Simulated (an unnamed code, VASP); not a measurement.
**B: VASP beside the unnamed code**

POSCAR

```
B
1.0
    3.5789488132      0.0000000000      0.0000000000
   -1.7894744066      3.0994605911      0.0000000000
    0.0000000000      0.0000000000      2.1940512290
B
3
Direct
    0.0000000000      0.0000000000      0.0000000000
    0.3333333333      0.6666666667      0.5000000000
    0.6666666667      0.3333333333      0.5000000000
```

Contents of INCAR.step1:

```
SYSTEM = B
PREC = Accurate ; ENCUT = 910
ISMEAR = 0 ; SIGMA = 0.1
LREAL = .False. ; LASPH = .True.
NELM = 120 ; GGA = PE
ALGO = Normal ; EDIFF = 1E-5
LWAVE = .True. ; LCHARG = .False.
GGA_COMPAT = .False. ; IBRION = 2
ISIF = 3 ; EDIFFG = -0.005
NELMIN = 4 ; NSW = 100
```

Contents of INCAR.step2:

```
SYSTEM = B
PREC = Accurate ; ENCUT = 910
EDIFF = 1E-7 ; ISMEAR = 0
SIGMA = 0.1 ; LREAL = .False.
LASPH = .True. ; NELM = 120
ALGO = Normal ; ISIF = 3
LWAVE = .False. ; LCHARG = .False.
METAGGA = R2SCAN ; LMIXTAU = .True.
IBRION = 2 ; NSW = 90
EDIFFG = -0.04 ; ISTART = 1
GGA_COMPAT = .False. ; NELMIN = 4
```

File KPOINTS:

```
regular mesh
0
Gamma
  6 6 8
  0 0 0
```

Input for the unnamed code:

```yaml
crystal:
  lattice:
    - [3.5789488132, 0.0, 0.0]
    - [-1.7894744066, 3.0994605911, 0.0]
    - [0.0, 0.0, 2.194051229]
  atoms:
    - { symbol: B, position: [0.0, 0.0, 0.0] }
    - { symbol: B, position: [0.3333333333, 0.6666666667, 0.5] }
    - { symbol: B, position: [0.6666666667, 0.3333333333, 0.5] }
basis:
  ecutwfc: 500
kpoints:
  mp_grid: { grid: [6, 6, 8] }
hamiltonian:
  xc: r2scan
scf:
  occupations: { method: gaussian, width: 0.1 }
  lower_state_search: "off"
output:
  forces: true
  stress: true
  eigenvalues: true
relax:
  adjacent_minimum: "off"
  f_tol: 0.04
  max_steps: 70
  cell: { stress_tol: 0.4 }
```

Alike in both runs: task relaxation of cell and atoms; functional r2SCAN; k mesh 6 × 6 × 8; occupations gaussian, width 0.1 eV; no spin polarisation.

```csv
,VASP,unnamed code
version,VASP 6.6.1,unnamed code
potentials or method,"VASP PAW PBE potentials, release 64 (B_h), cutoff 910 eV","scalar-relativistic, plane waves, PAW"
valence electrons in the cell,9,9
```

The unnamed code gave:

```
gap on the k mesh at the Fermi level, each at its own relaxed structure (eV) : none
relaxed volume (Å³/atom)                                                     : 6.11
relaxed cell length with the largest relative difference (Å)                 : 1.908
```

What did VASP give for the same quantities?

gap on the k mesh at the Fermi level, each at its own relaxed structure (eV): none; relaxed volume (Å³/atom): 6.03; relaxed cell length with the largest relative difference (Å): 1.983.

VASP's potentials were made for PBE, not for r2SCAN. A gap of «none» marks a metal or a gap that the smearing closes.

Noted on VASP's run: the volume moved by over 15 %.
